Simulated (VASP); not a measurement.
Set up this calculation in VASP 6.6.1, as the native input.

| Property | Result |
| --- | --- |
| Task | single point |
| Functional | PBEsol |
| Potentials or basis | VASP PAW PBE potentials, release 64 (Mo_sv) |
| Cutoff | 500 eV |
| k mesh | 18 × 18 × 18 |
| Occupations | gaussian, width 0.15 eV |
| Spin | no spin polarisation |
| Dipole correction | no |
| Further INCAR settings | ALGO = Normal; EDIFF = 1e-06; NBANDS = 13 |

The structure of Mo lies in POSCAR:

```
Mo
1.0
    2.7765430532      0.0000000000      0.0000000000
   -1.3882715266      2.4045568187      0.0000000000
    0.0000000000      0.0000000000      2.6318361210
Mo
1
Direct
    0.0000000000      0.0000000000      0.5000000000
```

This isn't the form of Mo at room conditions, which is bcc.

This cell differs from its parent crystal: strain +0.015 along x and y, +0.030 along z.

The input as run:

INCAR

```
PREC     = Accurate       # precision mode
ENCUT    = 500            # plane-wave cutoff, eV
EDIFF    = 1E-6           # SCF threshold, eV
ISMEAR   = 0              # smearing method
SIGMA    = 0.15           # smearing width, eV
LREAL    = F              # projectors in reciprocal space
LASPH    = T              # aspherical terms in the spheres
NELM     = 120            # most SCF steps
ALGO     = Normal         # electronic algorithm
ISIF     = 2              # what is computed and relaxed
LWAVE    = F              # write WAVECAR
LCHARG   = T              # write CHGCAR
GGA      = PS             # functional
LELF     = T              # ELF
LVHAR    = T            
NBANDS   = 13             # bands
GGA_COMPAT= F
```

KPOINTS

```
regular mesh
0
Gamma
  18 18 18
```

Potentials or basis: VASP PAW PBE potentials, release 64 (Mo_sv).

Run with:

```console
$ cat potpaw_PBE.64/Mo_sv/POTCAR > POTCAR
$ mpirun -np 1 vasp_std > vasp.out
```

Results of the run:

The pressure is -14.3 GPa. The band gap on the k mesh is zero (bands 7 and 8 overlap by 1.54 eV).

Caveat: the cell differs from its parent crystal (strain +0.015 along x and y, +0.030 along z); the stress differs along the axes, from -21 to -11 GPa; the PAW data sets were made with another functional, which shifts forces and pressure a little.

It took 29 s on 1 thread of Intel Xeon 8481C (shared host), peak memory 0.18 GiB.
